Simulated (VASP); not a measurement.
A run of VASP 6.6.1 is set up as follows.

File INCAR:

```
SYSTEM = Ti2Cd
PREC = Accurate ; ENCUT = 520
EDIFF = 1E-6 ; ISMEAR = -1
SIGMA = 0.08 ; LREAL = .FALSE.
LASPH = .TRUE. ; NELM = 100
ALGO = Normal ; ISIF = 2
LWAVE = .FALSE. ; LCHARG = .FALSE.
NBANDS = 25
```

Contents of KPOINTS:

```
Automatic mesh
0
G
  16 16 16
  0 0 0
```

File POSCAR:

```
Ti2Cd
1.0
   -1.4325000000      1.4325000000      6.8442000000
    1.4325000000     -1.4325000000      6.8442000000
    1.4325000000      1.4325000000     -6.8442000000
Ti Cd
2 1
Direct
    0.3240000000      0.3240000000      0.0000000000
    0.6760000000      0.6760000000      0.0000000000
    0.0000000000      0.0000000000      0.0000000000
```

Potentials or basis: VASP PAW LDA potentials, release 64 (Ti_sv, Cd).

Command:

```sh
$ cat potpaw_LDA.64/Ti_sv/POTCAR potpaw_LDA.64/Cd/POTCAR > POTCAR
$ mpirun -np 1 vasp_std > vasp.out
```

Q: Predict the largest force.

A: 0.389 eV/Å.

Q: Predict the pressure.

A: -9.4 GPa.

Q: What does it give for the band gap on the k mesh?

A: Zero (bands 18 and 19 overlap by 0.68 eV).

Stress tensor (GPa, compression positive):
```
 -8.99   0.00   0.00
  0.00  -8.99   0.00
  0.00   0.00 -10.25
```

Caveat: the cell differs from its parent crystal (zz strain of +2 %); the cell stands under tension.

Run time: the LDA single point behind this (3 atoms in its input) took 20 min of wall time on one MPI rank of Intel Xeon 6975P-C (Granite Rapids). The host was shared, so the time is rough.
